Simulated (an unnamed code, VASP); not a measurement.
**One calculation of LaTl, two programs**

The input INCAR:

```
ALGO = Normal
EDIFF = 1E-7
EDIFFG = -0.005
ENCUT = 600
GGA = PS
IBRION = 2
ISIF = 3
ISMEAR = -1
LASPH = T
LCHARG = F
LREAL = F
LWAVE = F
NELM = 100
NSW = 100
PREC = Accurate
SIGMA = 0.05
```

File KPOINTS:

```
k-points
0
Gamma
  8 8 8
```

The input POSCAR:

```
LaTl
1.0
    3.9877954134      0.0000000000      0.0000000000
    0.0000000000      3.9877954134      0.0000000000
    0.0000000000      0.0000000000      3.9877954134
La Tl
1 1
Direct
    0.0000000000      0.0000000000      0.0000000000
    0.5000000000      0.5000000000      0.5000000000
```

Input for the unnamed code:

```yaml
crystal:
  lattice:
    - [3.9877954134, 0.0, 0.0]
    - [0.0, 3.9877954134, 0.0]
    - [0.0, 0.0, 3.9877954134]
  atoms:
    - { symbol: La, position: [0.0, 0.0, 0.0] }
    - { symbol: Tl, position: [0.5, 0.5, 0.5] }
kpoints:
  mp_grid: { grid: [8, 8, 8] }
scf:
  occupations: { method: fermi_dirac, width: 0.05 }
hamiltonian:
  xc: pbesol
  pseudopotentials: { kind: all_electron, lapw: { basis_error: 0.001 } }
output:
  forces: true
  stress: true
relax:
  f_tol: 0.005
  max_steps: 80
  cell: {}
```

Alike in both runs: task relaxation of cell and atoms; functional PBEsol; k mesh 8 × 8 × 8; occupations fermi-dirac, width 0.05 eV; no spin polarisation.

|  | VASP | unnamed code |
| --- | --- | --- |
| version | VASP 6.6.1 | unnamed code |
| potentials or method | VASP PAW PBE potentials, release 64 (La, Tl_d), cutoff 600 eV | all-electron LAPW, scalar-relativistic |

The unnamed code gave:

```
relaxed volume (Å³/atom)                                                      : 30.07
relaxed length of the cell vector where the two differ most in proportion (Å) : 3.918
```

**Question.** Which values does VASP return?

**Answer.** Relaxed volume (Å³/atom): 30.04; relaxed length of the cell vector where the two differ most in proportion (Å): 3.917.

VASP's potentials were made for PBE, not for PBEsol. The unnamed code ran all-electron here, and VASP with PAW potentials.

Spin-orbit coupling is off throughout.

How long it took:

|  | unnamed code | VASP |
| --- | --- | --- |
| wall time | 77 s | not given |
| run on | 1 thread | 1 core |
| processor | not recorded | Intel Xeon Platinum 8488C (Sapphire Rapids) |
| launch command | `dft run input.yaml --threads 1 --pin off --max-ram 2048MiB --backend cpu --events-out ev --progress --plain --runs-dir out` | `mpirun -np 1 vasp_std > vasp.out` |

Each time is that of a single run on a shared host, so it is rough. The unnamed code's time covers its whole relaxation, of 5 steps. The unnamed code was a development build. These times show the scale of the cost.
